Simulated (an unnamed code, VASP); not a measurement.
**CsAg: VASP beside the unnamed code**

File INCAR:

```
SYSTEM = CsAg
PREC = Accurate
ENCUT = 500
EDIFF = 1E-6
ISMEAR = 0
SIGMA = 0.1
LREAL = .FALSE.
LASPH = .TRUE.
NELM = 120
ALGO = Normal
ISIF = 2
LWAVE = .FALSE.
LCHARG = .FALSE.
GGA = PE
NBANDS = 17
GGA_COMPAT = .FALSE.
```

The input KPOINTS:

```
regular mesh
0
G
  6 6 4
  0 0 0
```

Contents of POSCAR:

```
CsAg
1.0
    4.8336171000      0.0000000000      0.0000000000
   -2.4168085500      4.1860352000      0.0000000000
    0.0000000000      0.0000000000      6.9123771500
Cs Ag
1 1
Direct
    0.0000000000      0.0000000000      0.0000000000
    0.3333333300      0.6666666700      0.5000000000
```

Input for the unnamed code:

```yaml
crystal:
  lattice:
    - [4.8336171, 0.0, 0.0]
    - [-2.41680855, 4.1860352, 0.0]
    - [0.0, 0.0, 6.91237715]
  atoms:
    - { symbol: Cs, position: [0.0, 0.0, 0.0] }
    - { symbol: Ag, position: [0.33333333, 0.66666667, 0.5] }
basis:
  ecutwfc: 420
kpoints:
  mp_grid: { grid: [6, 6, 4] }
hamiltonian:
  xc: pbe
scf:
  occupations: { method: gaussian, width: 0.1 }
  lower_state_search: "off"
output:
  forces: true
  stress: true
  eigenvalues: true
```

Alike in both runs: task single point; functional PBE; k mesh 6 × 6 × 4; occupations gaussian, width 0.1 eV; no spin polarisation.

|  | VASP | unnamed code |
| --- | --- | --- |
| version | VASP 6.6.1 | unnamed code |
| potentials or method | VASP PAW PBE potentials, release 64 (Cs_sv, Ag) | scalar-relativistic, plane waves, PAW |
| plane-wave cutoff (eV) | 500 | 420 |
| valence electrons in the cell | 20 | 28 |

|  | VASP | unnamed code | unnamed code less VASP |
| --- | --- | --- | --- |
| gap on the k mesh at the Fermi level (eV) | none | none | - |
| pressure (GPa) | -1.1 | -1.1 | 0.00 |
| traceless stress, the component that is largest in VASP (GPa) | -2.56 | -2.57 | -0.006 |

A gap of «none» marks a metal or a gap that the smearing closes. With one functional, cell and mesh, what is left measures potentials, basis and numerics. VASP's potentials hold 20 valence electrons a cell and the unnamed code's 28, so a difference there can come from the potentials and not from the codes.

Spin-orbit coupling is off throughout.

Cost of the runs:

- unnamed code: 9.8 s of wall time on 1 thread of an Intel Xeon at 2.8 GHz (Skylake/Cascade Lake), started by `dft run input.yaml --threads 1 --pin off --max-ram 2048MiB --backend cpu --events-out ev --progress --plain --runs-dir out`.

Each run was timed once on a shared host, so it is rough. A time includes anything else that the run computed. The unnamed code was a development build.
